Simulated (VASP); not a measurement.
A run of VASP 6.6.1:

Contents of INCAR:

```
SYSTEM = BAs
ALGO = Normal
EDIFF = 1E-7
EDIFFG = -0.002
ENCUT = 450
GGA = PE
GGA_COMPAT = .False.
IBRION = 2
ISIF = 2
ISMEAR = 0
LASPH = .True.
LCHARG = .False.
LREAL = .False.
LWAVE = .False.
NELM = 120
NELMIN = 4
NSW = 60
PREC = Accurate
SIGMA = 0.02
```

Contents of KPOINTS:

```
k-points
0
Gamma
  8 8 8
  0 0 0
```

File POSCAR:

```
BAs
1.0
    0.0000000000      2.3805122050      2.3805122050
    2.3805122050      0.0000000000      2.3805122050
    2.3805122050      2.3805122050      0.0000000000
B As
1 1
Direct
    0.0000000000      0.0000000000      0.0000000000
    0.2500000000      0.2500000000      0.2500000000
```

Potentials or basis: VASP PAW PBE potentials, release 64 (B, As).

Run with:

```bash
$ cat potpaw_PBE.64/B/POTCAR potpaw_PBE.64/As/POTCAR > POTCAR
$ mpirun -np 1 vasp_std > vasp.out
```

Hardware: 1 thread of Intel Xeon 8481C, with other jobs on the host.

**Question.** How long does it take, and how much memory?

**Answer.** Wall time 3.8 s on 1 thread of Intel Xeon 8481C, on a shared host, peak memory 0.14 GiB. Counts: scf iterations 13, k points 29, ion steps 1.
